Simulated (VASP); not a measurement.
# GaP in VASP: notebook

GaP is run at these levels: PBE+D3(BJ); tasks: single point.

All numbers are computed with VASP 6.6.1; they aren't measurements. Logs are shortened: lines on timing, memory, paths and dates and some standing lists are left out, and cuts for length are marked.

## 1. The cell of the first run

The cell holds a slab with vacuum, 4 atoms: a = 3.881 Å, b = 3.881 Å, c = 18.291 Å, α = 90.00°, β = 90.00°, γ = 120.00°.

## 2. Single point, PBE+D3(BJ)

The input, INCAR:

```
SYSTEM = GaP
PREC = Accurate ; ENCUT = 400
EDIFF = 1E-6 ; ISMEAR = 0
SIGMA = 0.05 ; LREAL = .FALSE.
LASPH = .TRUE. ; NELM = 120
ALGO = Normal ; ISIF = 2
LWAVE = .FALSE. ; LCHARG = .FALSE.
LDIPOL = .TRUE. ; IDIPOL = 3
DIPOL = 0.5 0.5 0.367 ; GGA = PE
IVDW = 12 ; NBANDS = 26
GGA_COMPAT = .FALSE. ; NELMDL = -8
```

The input, KPOINTS:

```
Automatic mesh
0
G
  9 9 1
  0 0 0
```

The input, POSCAR:

```
GaP
1.0
    3.8810980839      0.0000000000      0.0000000000
   -1.9405490420      3.3611295353      0.0000000000
    0.0000000000      0.0000000000     18.2908070583
Ga P
2 2
Direct
    0.3333333333      0.6666666667      0.2676428390
    0.0000000000      1.0000000000      0.4877208004
    0.6666666667      0.3333333333      0.2460252293
    0.3333333333      0.6666666667      0.4661031906
```

Potentials or basis: VASP PAW PBE potentials, release 64 (Ga_d, P).

The run is started by

```console
$ cat potpaw_PBE.64/Ga_d/POTCAR potpaw_PBE.64/P/POTCAR > POTCAR
$ mpirun -np 1 vasp_std > vasp.out
```

OUTCAR:

```text
SYSTEM = GaP
   PREC = Accurate
   ENCUT = 400
   EDIFF = 1E-6
   ISMEAR = 0
   LREAL = .FALSE.
   LASPH = .TRUE.
   NELM = 120
   ISIF = 2
   GGA = PE
   IVDW = 12
   NELMDL = -8
 IVDW          = 12

 ion  position               nearest neighbor table
   1  0.333  0.667  0.268-   3 2.28   3 2.28   3 2.28
   2  0.000  0.000  0.488-   4 2.28   4 2.28   4 2.28
   3  0.667  0.333  0.246-   1 2.28   1 2.28   1 2.28
   4  0.333  0.667  0.466-   2 2.28   2 2.28   2 2.28

  LATTYP: Found a hexagonal cell.
 ALAT       =     3.8810980839
 C/A-ratio  =     4.7127917571

  Lattice vectors:

 A1 = (   3.8810980839,   0.0000000000,   0.0000000000)
 A2 = (  -1.9405490420,   3.3611295353,   0.0000000000)
 A3 = (   0.0000000000,   0.0000000000,  18.2908070583)

Analysis of symmetry for initial positions (statically):
=====================================================================
 Subroutine PRICEL returns:
 Original cell was already a primitive cell.

 Routine SETGRP: Setting up the symmetry group for a
 hexagonal supercell.

 Subroutine GETGRP returns: Found  6 space group operations
 (whereof  6 operations were pure point group operations)
 out of a pool of 24 trial point group operations.

The static configuration has the point symmetry C_3v.

Analysis of symmetry for dynamics (positions and initial velocities):
=====================================================================
 Subroutine PRICEL returns:
 Original cell was already a primitive cell.

 Routine SETGRP: Setting up the symmetry group for a
 hexagonal supercell.

 Subroutine GETGRP returns: Found  6 space group operations
 (whereof  6 operations were pure point group operations)
 out of a pool of 24 trial point group operations.

The dynamic configuration has the point symmetry C_3v.

 Subroutine INISYM returns: Found  6 space group operations
 (whereof  6 operations are pure point group operations),
 and found     1 'primitive' translations

----------------------------------------------------------------------------------------

                                     Primitive cell

  volume of cell :     238.6013

  direct lattice vectors                    reciprocal lattice vectors
     3.881098084  0.000000000  0.000000000     0.257659038  0.148759515  0.000000000
    -1.940549042  3.361129535  0.000000000     0.000000000  0.297519030  0.000000000
     0.000000000  0.000000000 18.290807058     0.000000000  0.000000000  0.054672273

  length of vectors
     3.881098084  3.881098084 18.290807058     0.297519030  0.297519030  0.054672273

  position of ions in fractional coordinates (direct lattice)
     0.333333333  0.666666667  0.267642839
     0.000000000  0.000000000  0.487720800
     0.666666667  0.333333333  0.246025229
     0.333333333  0.666666667  0.466103191

  ion indices of the primitive-cell ions
   primitive index   ion index
                 1           1
                 2           2
                 3           3
                 4           4

----------------------------------------------------------------------------------------

 KPOINTS: Automatic mesh

Automatic generation of k-mesh.
 Grid dimensions read from file:
 generate k-points for:    9    9    1

 Generating k-lattice:

  Cartesian coordinates                     Fractional coordinates (reciprocal lattice)
     0.028628782  0.016528835  0.000000000     0.111111111  0.000000000  0.000000000
     0.000000000  0.033057670  0.000000000     0.000000000  0.111111111  0.000000000
     0.000000000  0.000000000  0.054672273     0.000000000  0.000000000  1.000000000

  Length of vectors
     0.033057670  0.033057670  0.054672273

  Shift w.r.t. Gamma in fractional coordinates (k-lattice)
     0.000000000  0.000000000  0.000000000

 Subroutine IBZKPT returns following result:
 ===========================================

 Found     12 irreducible k-points:

 Following reciprocal coordinates:
            Coordinates               Weight
  0.000000  0.000000  0.000000      1.000000
  0.111111 -0.000000  0.000000      6.000000
  0.222222 -0.000000  0.000000      6.000000
  0.333333  0.000000  0.000000      6.000000
  0.444444 -0.000000  0.000000      6.000000
  0.111111  0.111111  0.000000      6.000000
  0.222222  0.111111  0.000000     12.000000
  0.333333  0.111111  0.000000     12.000000
  0.444444  0.111111  0.000000      6.000000
  0.222222  0.222222  0.000000      6.000000
  0.333333  0.222222  0.000000     12.000000
  0.333333  0.333333  0.000000      2.000000
   k-points           NKPTS =     12   k-points in BZ     NKDIM =     12   number of bands    NBANDS=     26
   number of dos      NEDOS =    301   number of ions     NIONS =      4
   total plane-waves  NPLWV =  94080
   dimension x,y,z NGX =    28 NGY =   28 NGZ =  120
   dimension x,y,z NGXF=    56 NGYF=   56 NGZF=  240
   ions per type =               2   2
   NGX,Y,Z   is equivalent  to a cutoff of  11.99, 11.99, 10.91 a.u.
   NGXF,Y,Z  is equivalent  to a cutoff of  23.99, 23.99, 21.81 a.u.
 SYSTEM =  GaP
   PREC   = accura    normal or accurate (medium, high low for compatibility)
   ISTART =      0    job   : 0-new  1-cont  2-samecut
   ICHARG =      2    charge: 1-file 2-atom 10-const
   ISPIN  =      1    spin polarized calculation?
   LNONCOLLINEAR =      F non collinear calculations
   LSORBIT =      F    spin-orbit coupling
   LASPH  =      T    aspherical Exc in radial PAW
   ENCUT  =  400.0 eV  29.40 Ry    5.42 a.u.   6.33  6.33 29.83*2*pi/ulx,y,z
   NELM   =    120;   NELMIN=  2; NELMDL= -8     # of ELM steps
   EDIFF  = 0.1E-05   stopping-criterion for ELM
   LREAL  =      F    real-space projection
   EDIFFG = 0.1E-04   stopping-criterion for IOM
   NSW    =      0    number of steps for IOM
   IBRION =     -1    ionic relax: 0-MD 1-quasi-New 2-CG
   NFREE  =      0    steps in history (QN), initial steepest desc. (CG)
   ISIF   =      2    stress and relaxation
   ISYM   =      2    0-nonsym 1-usesym 2-fastsym
   POTIM  = 0.5000    time-step for ionic-motion
   TEBEG  =    0.0;   TEEND  =   0.0 temperature during run
   PSTRESS=    0.0 pullay stress
   NELECT =      36.0000    total number of electrons
   NUPDOWN=      -1.0000    fix difference up-down
   EMIN   =  10.00;   EMAX   =-10.00  energy-range for DOS
   EFERMI =   0.00;   METHOD = LEGACY
   ISMEAR =     0;   SIGMA  =   0.05  broadening in eV -4-tet -1-fermi 0-gaus
   EFERMI_NEDOS =   21; number of points for ismear=-14 and -15
   IALGO  =     38    algorithm
   IMIX   =      4    mixing-type and parameters
     AMIX     =   0.40;   BMIX     =  1.00
     AMIX_MAG =   1.60;   BMIX_MAG =  1.00
  volume/ion in A,a.u.               =      59.65       402.54
  Fermi-wavevector in a.u.,A,eV,Ry     =   0.871535  1.646962 10.334618  0.759573
  Thomas-Fermi vector in A             =   1.990656
   LORBIT       =      0    0 simple, 1 ext, 2 COOP (PROOUT), +10 PAW based schemes
   GGA     = PE    functional components
   LHFCALC =     F    Hartree Fock is set to
   AEXX    =    0.0000 exact exchange contribution
   IVDW    =    12    specifies the selected vdW correction
   LEPSILON=     F    determine dielectric tensor
   LRPA    =     F    only Hartree local field effects (RPA)
 non-spin polarized calculation
 Gauss-broadening in eV      SIGMA  =   0.05
  energy-cutoff  :      400.00
  volume of cell :      238.60
 maximum number of plane-waves:      4367
 NGX is ok and might be reduce to    28
   NGX = 13   NGY = 13   NGZ = 59

 number of electron      35.9999997 magnetization

 dipolmoment           0.000000      0.000000     -0.135584 electrons x Angstroem

 Free energy of the ion-electron system (eV)
  ---------------------------------------------------
  ext. energy  EPLUGINS =         0.00000000
  ---------------------------------------------------
  free energy    TOTEN  =       -16.58346820 eV

  energy without entropy =      -16.58346820  energy(sigma->0) =      -16.58346820

 E-fermi :  -1.3758     XC(G=0):  -4.2484

 val. band max:       -1.5897871349   @ k =   0.3333   0.3333   0.0000
 cond. band min:      -0.8394241106   @ k =   0.0000   0.0000   0.0000
 fundamental gap:      0.7503630242
 Fermi energy:        -1.3757525541

 k-point     1 :       0.0000    0.0000    0.0000
  band No.  band energies     occupation
      1     -17.1620      2.00000
      2     -17.0285      2.00000
      3     -17.0285      2.00000
      4     -16.9674      2.00000
      5     -16.9674      2.00000
      6     -16.0775      2.00000
[... 18 lines left out ...]
     25       3.3134      0.00000
     26       3.3134      0.00000

 k-point     2 :       0.1111   -0.0000    0.0000
  band No.  band energies     occupation
      1     -17.1553      2.00000
      2     -17.0320      2.00000
      3     -17.0244      2.00000
      4     -16.9694      2.00000
      5     -16.9654      2.00000
      6     -16.0710      2.00000
[... 18 lines left out ...]
     25       3.1856      0.00000
     26       3.4629      0.00000

 k-point     3 :       0.2222   -0.0000    0.0000
  band No.  band energies     occupation
      1     -17.1412      2.00000
      2     -17.0389      2.00000
      3     -17.0159      2.00000
      4     -16.9742      2.00000
      5     -16.9585      2.00000
      6     -16.0575      2.00000
[... 224 lines left out ...]
 k-point    11 :       0.3333    0.2222    0.0000
  band No.  band energies     occupation
      1     -17.1090      2.00000
      2     -17.0512      2.00000
      3     -17.0102      2.00000
      4     -16.9794      2.00000
      5     -16.9444      2.00000
      6     -16.0272      2.00000
[... 18 lines left out ...]
     25       4.7706      0.00000
     26       5.1374      0.00000

 k-point    12 :       0.3333    0.3333    0.0000
  band No.  band energies     occupation
      1     -17.1000      2.00000
      2     -17.0555      2.00000
      3     -17.0113      2.00000
      4     -16.9782      2.00000
      5     -16.9466      2.00000
      6     -16.0186      2.00000
[... 18 lines left out ...]
     25       5.0569      0.00000
     26       5.3958      0.00000

------------------------ aborting loop because EDIFF is reached ----------------------------------------

 vacuum level on the upper side and lower side of the slab       (xc-potential included)        -0.928         0.887

 Edisp (eV)   -0.71200

 E8    (eV) :    -0.3106

  FORCE on cell =-STRESS in cart. coord.  units (eV):
  Direction    XX          YY          ZZ          XY          YZ          ZX
  --------------------------------------------------------------------------------------
  -------------------------------------------------------------------------------------
  Total      -0.16197    -0.16197    -0.86104     0.00000     0.00000    -0.00000
  in kB      -1.08761    -1.08761    -5.78174     0.00000     0.00000    -0.00000
  external pressure =       -2.65 kB  Pullay stress =        0.00 kB

 VOLUME and BASIS-vectors are now :
 -----------------------------------------------------------------------------
  energy-cutoff  :      400.00
  volume of cell :      238.60
      direct lattice vectors                 reciprocal lattice vectors
     3.881098084  0.000000000  0.000000000     0.257659038  0.148759515  0.000000000
    -1.940549042  3.361129535  0.000000000     0.000000000  0.297519030  0.000000000
     0.000000000  0.000000000 18.290807058     0.000000000  0.000000000  0.054672273

 POSITION                                       TOTAL-FORCE (eV/Angst)
 -----------------------------------------------------------------------------------
     -0.00000      2.24075      4.89540        -0.000000      0.000000      0.206007
      0.00000      0.00000      8.92081         0.000000      0.000000     -0.031529
      1.94055      1.12038      4.50000         0.000000      0.000000     -0.003488
     -0.00000      2.24075      8.52540        -0.000000     -0.000000     -0.170990
 -----------------------------------------------------------------------------------
    total drift:                               -0.000002     -0.000001     -0.000241

  FREE ENERGIE OF THE ION-ELECTRON SYSTEM (eV)
  ---------------------------------------------------
  free  energy   TOTEN  =       -17.2954724340 eV

  energy  without entropy=      -17.2954724340  energy(sigma->0) =      -17.29547243

 vacuum level on the upper side and lower side of the slab         2.293         4.173
```

Wall time 55 s (1 thread of Intel Xeon 6975P-C (Granite Rapids), shared host); peak memory 0.3 GiB.

Results:

```yaml
Free_energy: -17.2955 eV
Largest_force: 0.206 eV/Å
Band_gap_on_the_k_mesh: 0.75 eV (least direct gap 1.11 eV)
Dispersion_energy_per_atom: -0.178 eV
```

Forces on the atoms (eV/Å):
```
Ga   0.000  0.000  0.206
Ga   0.000  0.000 -0.032
P    0.000  0.000 -0.003
P    0.000  0.000 -0.171
```

Levels at points of the mesh, in eV from the valence-band top:
```csv
k point,band 14,band 15,band 16,band 17,band 18,band 19,band 20,band 21,band 22,band 23
"(0.00, 0.00, 0.00)",-2.02,-1.49,-1.49,-0.39,-0.39,0.75,1.78,2.80,3.84,3.84
```

## 3. Single point, PBE+D3(BJ)

The input, INCAR:

```
SYSTEM = GaP
  PREC = Accurate
  ENCUT = 400
  EDIFF = 1E-6
  ISMEAR = 0
  SIGMA = 0.05
  LREAL = .FALSE.
  LASPH = .TRUE.
  NELM = 120
  ALGO = Normal
  ISIF = 2
  LWAVE = .FALSE.
  LCHARG = .FALSE.
  LDIPOL = .TRUE.
  IDIPOL = 3
  DIPOL = 0.5 0.5 0.381
  GGA = PE
  IVDW = 12
  NBANDS = 26
  GGA_COMPAT = .FALSE.
  NELMDL = -8
```

KPOINTS is that of step 2.

The input, POSCAR:

```
GaP
1.0
    3.8810980839      0.0000000000      0.0000000000
   -1.9405490420      3.3611295353      0.0000000000
    0.0000000000      0.0000000000     18.2908070583
Ga P
2 2
Direct
    0.3333333333      0.6666666667      0.2676428390
    0.0000000000      1.0000000000      0.5166971052
    0.6666666667      0.3333333333      0.2460252293
    0.3333333333      0.6666666667      0.4950794954
```

Potentials or basis: VASP PAW PBE potentials, release 64 (Ga_d, P).

The run is started by

```console
$ cat potpaw_PBE.64/Ga_d/POTCAR potpaw_PBE.64/P/POTCAR > POTCAR
$ mpirun -np 1 vasp_std > vasp.out
```

Run time: 58 s. Hardware: 1 thread of Intel Xeon 6975P-C (Granite Rapids), shared host; peak memory 0.3 GiB.

Results (log left out):

* Free energy: -17.2041 eV
* Largest force: 0.116 eV/Å
* Band gap on the k mesh: 0.85 eV (least direct gap 1.25 eV)
* Dispersion energy per atom: -0.163 eV

Forces in eV/Å, atoms in the order of the input:
```
Ga   0.000  0.000  0.116
Ga   0.000  0.000 -0.043
P    0.000  0.000  0.024
P    0.000  0.000 -0.097
```

Levels at points of the mesh, in eV from the valence-band top:
| k point | band 15 | band 16 | band 17 | band 18 | band 19 | band 20 | band 21 | band 22 |
| --- | --- | --- | --- | --- | --- | --- | --- | --- |
| (0.00, 0.00, 0.00) | -1.36 | -1.36 | -0.41 | -0.41 | 0.85 | 1.78 | 2.87 | 3.96 |

## 4. Single point, PBE+D3(BJ)

The input, INCAR:

```
PREC     = Accurate       # precision mode
ENCUT    = 400            # plane-wave cutoff, eV
EDIFF    = 1E-6           # SCF threshold, eV
ISMEAR   = 0              # smearing method
SIGMA    = 0.05           # smearing width, eV
LREAL    = F              # projectors in reciprocal space
LASPH    = T              # aspherical terms in the spheres
NELM     = 120            # most SCF steps
ALGO     = Normal         # electronic algorithm
ISIF     = 2              # what is computed and relaxed
LWAVE    = F              # write WAVECAR
LCHARG   = F              # write CHGCAR
LDIPOL   = T            
IDIPOL   = 3            
DIPOL    = 0.5 0.5 0.409
GGA      = PE             # functional
IVDW     = 12             # dispersion correction
NBANDS   = 26             # bands
GGA_COMPAT= F            
NELMDL   = -8
```

The input, KPOINTS:

```
regular mesh
0
Gamma
  9 9 1
```

The input, POSCAR:

```
GaP
1.0
    3.8810980839      0.0000000000      0.0000000000
   -1.9405490420      3.3611295353      0.0000000000
    0.0000000000      0.0000000000     18.2908070583
Ga P
2 2
Direct
    0.3333333333      0.6666666667      0.2676428390
    0.0000000000      1.0000000000      0.5713693783
    0.6666666667      0.3333333333      0.2460252293
    0.3333333333      0.6666666667      0.5497517686
```

The run is started by

```console
$ cat potpaw_PBE.64/Ga_d/POTCAR potpaw_PBE.64/P/POTCAR > POTCAR
$ mpirun -np 1 vasp_std > vasp.out
```

Wall time 54 s (1 thread of Intel Xeon 6975P-C (Granite Rapids), shared host); peak memory 0.3 GiB.

Results (log left out):

* Free energy: -17.1115 eV
* Largest force: 0.042 eV/Å
* Band gap on the k mesh: 0.95 eV (least direct gap 1.37 eV)
* Dispersion energy per atom: -0.146 eV

Forces on the atoms (eV/Å):
```
Ga   0.000  0.000  0.042
Ga   0.000  0.000 -0.018
P    0.000  0.000  0.014
P    0.000  0.000 -0.037
```

Levels at points of the mesh, in eV from the valence-band top:
| k point | band 14 | band 15 | band 16 | band 17 | band 18 | band 19 | band 20 | band 21 | band 22 | band 23 |
| --- | --- | --- | --- | --- | --- | --- | --- | --- | --- | --- |
| (0.00, 0.00, 0.00) | -2.29 | -1.24 | -1.24 | -0.42 | -0.42 | 0.95 | 1.77 | 2.95 | 4.03 | 4.08 |

[end of part 1 of 2]
